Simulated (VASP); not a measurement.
# Te3MoPt (Pm-3m) in VASP: a series of runs

The runs below take Te3MoPt through single point, with PBE.

All numbers are computed with VASP 6.6.1; they aren't measurements. Logs are shortened: lines on timing, memory, paths and dates and some standing lists are left out, and cuts for length are marked.

### Step 1. The cell of the first run

Symmetry: Pm-3m, No. 221, cubic system. Conventional cell: a = 5.194 Å, b = 5.194 Å, c = 5.194 Å, α = 90.00°, β = 90.00°, γ = 90.00°. Te (site symmetry 4/mmm) has 2 Pt at 2.60 Å within 3.4 Å. Mo (site symmetry m-3m) has 12 Te at 3.67 Å and 8 Pt at 4.50 Å within 4.8 Å. Pt (site symmetry m-3m) has 6 Te at 2.60 Å within 3.4 Å.

The cell was generated, and may not be a known phase.

### Step 2. Single point, PBE

Contents of INCAR:

```
SYSTEM = Te3MoPt
  PREC = Accurate
  ENCUT = 500
  EDIFF = 1E-6
  ISMEAR = 0
  SIGMA = 0.1
  LREAL = .False.
  LASPH = .True.
  NELM = 120
  ALGO = Normal
  ISIF = 2
  LWAVE = .False.
  LCHARG = .False.
  GGA = PE
  NBANDS = 29
  GGA_COMPAT = .False.
```

Contents of KPOINTS:

```
Automatic mesh
0
Gamma
  4 4 4
  0 0 0
```

Contents of POSCAR:

```
Te3MoPt
1.0
    5.1940141696      0.0000000000      0.0000000000
    0.0000000000      5.1940141696      0.0000000000
    0.0000000000      0.0000000000      5.1940141696
Te Mo Pt
3 1 1
Direct
    0.0000000000      0.5000000000      0.5000000000
    0.5000000000      0.0000000000      0.5000000000
    0.5000000000      0.5000000000      0.0000000000
    0.0000000000      0.0000000000      0.0000000000
    0.5000000000      0.5000000000      0.5000000000
```

Potentials or basis: VASP PAW PBE potentials, release 64 (Te, Mo_sv, Pt).

Started as:

```bash
cat potpaw_PBE.64/Te/POTCAR potpaw_PBE.64/Mo_sv/POTCAR potpaw_PBE.64/Pt/POTCAR > POTCAR
mpirun -np 1 vasp_std > vasp.out
```

OUTCAR:

```text
SYSTEM = Te3MoPt
   PREC = Accurate
   ENCUT = 500
   EDIFF = 1E-6
   ISMEAR = 0
   LREAL = .False.
   LASPH = .True.
   NELM = 120
   ISIF = 2
   GGA = PE

 ion  position               nearest neighbor table
   1  0.000  0.500  0.500-   5 2.60   5 2.60   2 3.67   3 3.67   2 3.67   2 3.67   3 3.67   3 3.67
                             3 3.67   2 3.67
   2  0.500  0.000  0.500-   5 2.60   5 2.60   1 3.67   3 3.67   1 3.67   3 3.67   3 3.67   3 3.67
                             1 3.67   1 3.67
   3  0.500  0.500  0.000-   5 2.60   5 2.60   1 3.67   1 3.67   2 3.67   2 3.67   2 3.67   2 3.67
                             1 3.67   1 3.67
   4  0.000  0.000  0.000-
   5  0.500  0.500  0.500-   1 2.60   2 2.60   3 2.60   3 2.60   2 2.60   1 2.60

  LATTYP: Found a simple cubic cell.
 ALAT       =     5.1940141696

  Lattice vectors:

 A1 = (   5.1940141696,   0.0000000000,   0.0000000000)
 A2 = (   0.0000000000,   5.1940141696,   0.0000000000)
 A3 = (   0.0000000000,   0.0000000000,   5.1940141696)

Analysis of symmetry for initial positions (statically):
=====================================================================
 Subroutine PRICEL returns:
 Original cell was already a primitive cell.

 Routine SETGRP: Setting up the symmetry group for a
 simple cubic supercell.

 Subroutine GETGRP returns: Found 48 space group operations
 (whereof 48 operations were pure point group operations)
 out of a pool of 48 trial point group operations.

The static configuration has the point symmetry O_h .

Analysis of symmetry for dynamics (positions and initial velocities):
=====================================================================
 Subroutine PRICEL returns:
 Original cell was already a primitive cell.

 Routine SETGRP: Setting up the symmetry group for a
 simple cubic supercell.

 Subroutine GETGRP returns: Found 48 space group operations
 (whereof 48 operations were pure point group operations)
 out of a pool of 48 trial point group operations.

The dynamic configuration has the point symmetry O_h .

 Subroutine INISYM returns: Found 48 space group operations
 (whereof 48 operations are pure point group operations),
 and found     1 'primitive' translations

----------------------------------------------------------------------------------------

                                     Primitive cell

  volume of cell :     140.1230

[... 78 lines left out ...]
   NELM   =    120;   NELMIN=  2; NELMDL= -5     # of ELM steps
   EDIFF  = 0.1E-05   stopping-criterion for ELM
   LREAL  =      F    real-space projection
   EDIFFG = 0.1E-04   stopping-criterion for IOM
   NSW    =      0    number of steps for IOM
   IBRION =     -1    ionic relax: 0-MD 1-quasi-New 2-CG
   NFREE  =      0    steps in history (QN), initial steepest desc. (CG)
   ISIF   =      2    stress and relaxation
   ISYM   =      2    0-nonsym 1-usesym 2-fastsym
   POTIM  = 0.5000    time-step for ionic-motion
   TEBEG  =    0.0;   TEEND  =   0.0 temperature during run
   PSTRESS=    0.0 pullay stress
   NELECT =      42.0000    total number of electrons
   NUPDOWN=      -1.0000    fix difference up-down
   EMIN   =  10.00;   EMAX   =-10.00  energy-range for DOS
   EFERMI =   0.00;   METHOD = LEGACY
   ISMEAR =     0;   SIGMA  =   0.10  broadening in eV -4-tet -1-fermi 0-gaus
   EFERMI_NEDOS =   21; number of points for ismear=-14 and -15
   IALGO  =     38    algorithm
   IMIX   =      4    mixing-type and parameters
     AMIX     =   0.40;   BMIX     =  1.00
     AMIX_MAG =   1.60;   BMIX_MAG =  1.00
  volume/ion in A,a.u.               =      28.02       189.12
  Fermi-wavevector in a.u.,A,eV,Ry     =   1.095607  2.070397 16.331817  1.200355
  Thomas-Fermi vector in A             =   2.231934
   LORBIT       =      0    0 simple, 1 ext, 2 COOP (PROOUT), +10 PAW based schemes
   GGA     = PE    functional components
   LHFCALC =     F    Hartree Fock is set to
   AEXX    =    0.0000 exact exchange contribution
   IVDW    =     0    specifies the selected vdW correction
   LEPSILON=     F    determine dielectric tensor
   LRPA    =     F    only Hartree local field effects (RPA)
 non-spin polarized calculation
 Gauss-broadening in eV      SIGMA  =   0.10
  energy-cutoff  :      500.00
  volume of cell :      140.12
 maximum number of plane-waves:      3585
 NGX is ok and might be reduce to    40
   NGX = 19   NGY = 19   NGZ = 19

 number of electron      41.9999993 magnetization

 Free energy of the ion-electron system (eV)
  ---------------------------------------------------
  ext. energy  EPLUGINS =         0.00000000
  ---------------------------------------------------
  free energy    TOTEN  =       -20.80986942 eV

  energy without entropy =      -20.77741107  energy(sigma->0) =      -20.79364025

 E-fermi :   6.7257     XC(G=0):  -9.9851

 val. band max:        6.6893204415   @ k =   0.5000   0.5000   0.2500
 cond. band min:       6.7330468733   @ k =   0.5000   0.5000   0.5000
 fundamental gap:      0.0437264318
 Fermi energy:         6.7256876954

 k-point     1 :       0.0000    0.0000    0.0000
  band No.  band energies     occupation
      1     -54.4098      2.00000
      2     -28.4537      2.00000
      3     -28.4537      2.00000
      4     -28.4537      2.00000
      5      -6.3809      2.00000
      6      -4.2906      2.00000
[... 309 lines left out ...]
     28      12.0895      0.00000
     29      12.0895      0.00000

------------------------ aborting loop because EDIFF is reached ----------------------------------------

  FORCE on cell =-STRESS in cart. coord.  units (eV):
  Direction    XX          YY          ZZ          XY          YZ          ZX
  --------------------------------------------------------------------------------------
  -------------------------------------------------------------------------------------
  Total       -0.0015564     -0.0015564     -0.0015564     -0.0000000     -0.0000000     -0.0000000
  in kB       -0.0177964     -0.0177964     -0.0177964     -0.0000000     -0.0000000     -0.0000000
  external PRESSURE =      -0.0177964 kB  Pullay stress =       0.0000000 kB

 VOLUME and BASIS-vectors are now :
 -----------------------------------------------------------------------------
  energy-cutoff  :      500.00
  volume of cell :      140.12
      direct lattice vectors                 reciprocal lattice vectors
     5.194014170  0.000000000  0.000000000     0.192529317  0.000000000  0.000000000
     0.000000000  5.194014170  0.000000000     0.000000000  0.192529317  0.000000000
     0.000000000  0.000000000  5.194014170     0.000000000  0.000000000  0.192529317

 POSITION                                       TOTAL-FORCE (eV/Angst)
 -----------------------------------------------------------------------------------
      0.00000      2.59701      2.59701         0.000000      0.000000      0.000000
      2.59701      0.00000      2.59701         0.000000      0.000000      0.000000
      2.59701      2.59701      0.00000         0.000000      0.000000      0.000000
      0.00000      0.00000      0.00000         0.000000      0.000000      0.000000
      2.59701      2.59701      2.59701         0.000000      0.000000      0.000000
 -----------------------------------------------------------------------------------
    total drift:                               -0.000000      0.000000     -0.000000

  FREE ENERGIE OF THE ION-ELECTRON SYSTEM (eV)
  ---------------------------------------------------
  free  energy   TOTEN  =       -20.8098694222 eV

  energy  without entropy=      -20.7774110689  energy(sigma->0) =      -20.79364025
```

OSZICAR:

```text
N       E                     dE             d eps       ncg     rms          rms(c)
DAV:   1     0.240073977450E+03    0.24007E+03   -0.18342E+04   644   0.123E+03
DAV:   2    -0.987459170115E+01   -0.24995E+03   -0.24307E+03   727   0.269E+02
DAV:   3    -0.220350667205E+02   -0.12160E+02   -0.11765E+02   689   0.522E+01
DAV:   4    -0.222692953044E+02   -0.23423E+00   -0.23303E+00   703   0.766E+00
DAV:   5    -0.222741120323E+02   -0.48167E-02   -0.48162E-02   719   0.105E+00    0.193E+01
DAV:   6    -0.299705843989E+02   -0.76965E+01   -0.72872E+01   609   0.182E+01    0.273E+01
DAV:   7    -0.208981720156E+02    0.90724E+01   -0.26609E+01   595   0.207E+01    0.930E+00
DAV:   8    -0.208251163519E+02    0.73056E-01   -0.10263E+00   605   0.523E+00    0.439E+00
DAV:   9    -0.208103353790E+02    0.14781E-01   -0.11954E-01   653   0.169E+00    0.204E+00
DAV:  10    -0.208101802718E+02    0.15511E-03   -0.61813E-03   687   0.464E-01    0.982E-01
DAV:  11    -0.208099971557E+02    0.18312E-03   -0.33905E-03   605   0.240E-01    0.125E-01
DAV:  12    -0.208098986745E+02    0.98481E-04   -0.84987E-04   635   0.188E-01    0.802E-02
DAV:  13    -0.208098754005E+02    0.23274E-04   -0.75646E-05   653   0.497E-02    0.446E-02
DAV:  14    -0.208098691792E+02    0.62213E-05   -0.21345E-05   640   0.292E-02    0.197E-02
DAV:  15    -0.208098704596E+02   -0.12804E-05   -0.36737E-06   476   0.108E-02    0.933E-03
DAV:  16    -0.208098693744E+02    0.10852E-05   -0.22804E-06   448   0.119E-02    0.156E-03
DAV:  17    -0.208098694222E+02   -0.47827E-07   -0.32464E-07   295   0.251E-03
   1 F= -.20809869E+02 E0= -.20793640E+02  d E =-.324584E-01
```

It took 41 s on 1 thread of Intel Xeon Platinum 8375C at 2.90GHz (Ice Lake), shared host; peak memory 0.26 GiB.

Results:

```yaml
Free_energy: -20.8099 eV
Pressure: 0.0 GPa
Band_gap_on_the_k_mesh: zero (bands 21 and 22 overlap by 0.48 eV)
```

Levels at points of the mesh, in eV from the Fermi level:
```tsv
k point	band 18	band 19	band 20	band 21	band 22	band 23	band 24	band 25
(0.00, 0.00, 0.00)	-1.05	-0.98	-0.26	-0.26	-0.23	-0.23	-0.23	-0.23
(0.50, 0.00, 0.00)	-1.00	-1.00	-0.68	-0.68	-0.26	-0.06	0.93	1.02
(0.50, 0.50, 0.00)	-1.28	-1.28	-0.38	-0.07	0.04	1.18	1.18	1.40
(0.50, 0.50, 0.50)	-0.05	-0.05	-0.05	0.01	0.01	0.85	0.85	0.85
```

Caveat: spin-orbit coupling is left out, which moves the levels of the heavy elements.

### Step 3. Single point, PBE, collinear spin

Contents of INCAR:

```
ALGO = Normal
EDIFF = 1E-6
ENCUT = 500
GGA = PE
GGA_COMPAT = False
ISIF = 2
ISMEAR = 0
ISPIN = 2
LASPH = True
LCHARG = True
LELF = True
LMAXMIX = 4
LORBIT = 11
LREAL = False
LVHAR = True
LWAVE = False
MAGMOM = 0 0 0 1 0
NBANDS = 33
NELM = 200
PREC = Accurate
SIGMA = 0.1
```

Contents of KPOINTS:

```
k-points
0
Gamma
  4 4 4
```

POSCAR is that of step 2.

Potentials or basis: VASP PAW PBE potentials, release 64 (Te, Mo_sv, Pt).

Started as:

```bash
cat potpaw_PBE.64/Te/POTCAR potpaw_PBE.64/Mo_sv/POTCAR potpaw_PBE.64/Pt/POTCAR > POTCAR
mpirun -np 1 vasp_std > vasp.out
```

Wall time 1.7 min (1 thread of Intel Xeon Platinum 8375C at 2.90GHz (Ice Lake), shared host); peak memory 0.32 GiB.

Results (log left out):

```yaml
Free_energy: -21.7493 eV
Pressure: 3.7 GPa
Net_moment: 2.88 μB per cell
Site_moments: Te -0.22; Mo +3.35; Pt -0.08 μB
Valence_electrons_inside_the_program's_atomic_spheres: Te 3.34; Mo 11.93; Pt 9.65
```

Levels at points of the mesh, in eV from the Fermi level:
Spin up:
```tsv
k point	band 19	band 20	band 21	band 22	band 23	band 24	band 25	band 26
(0.00, 0.00, 0.00)	-1.33	-1.27	-1.27	-0.89	-0.89	-0.89	-0.16	-0.16
(0.50, 0.00, 0.00)	-1.37	-1.24	-0.99	-0.61	-0.61	0.20	0.53	0.53
(0.50, 0.50, 0.00)	-1.78	-1.36	-1.15	-0.97	0.68	0.68	1.35	2.41
(0.50, 0.50, 0.50)	-1.17	-1.17	-1.17	-0.97	1.04	1.04	1.04	4.59
```
Spin down:
```tsv
k point	band 17	band 18	band 19	band 20	band 21	band 22
(0.00, 0.00, 0.00)	-1.23	-1.23	-0.67	-0.29	-0.29	-0.29
(0.50, 0.00, 0.00)	-1.05	-0.82	-0.82	-0.77	-0.77	1.01
(0.50, 0.50, 0.00)	-1.82	-1.04	-1.04	0.23	1.23	1.35
(0.50, 0.50, 0.50)	0.33	0.67	0.67	0.67	1.27	1.27
```

Caveat: the cell stands under pressure; spin-orbit coupling is left out, which moves the levels of the heavy elements.

The gap in the log of VASP goes by the Fermi energy; the results here count the filled bands.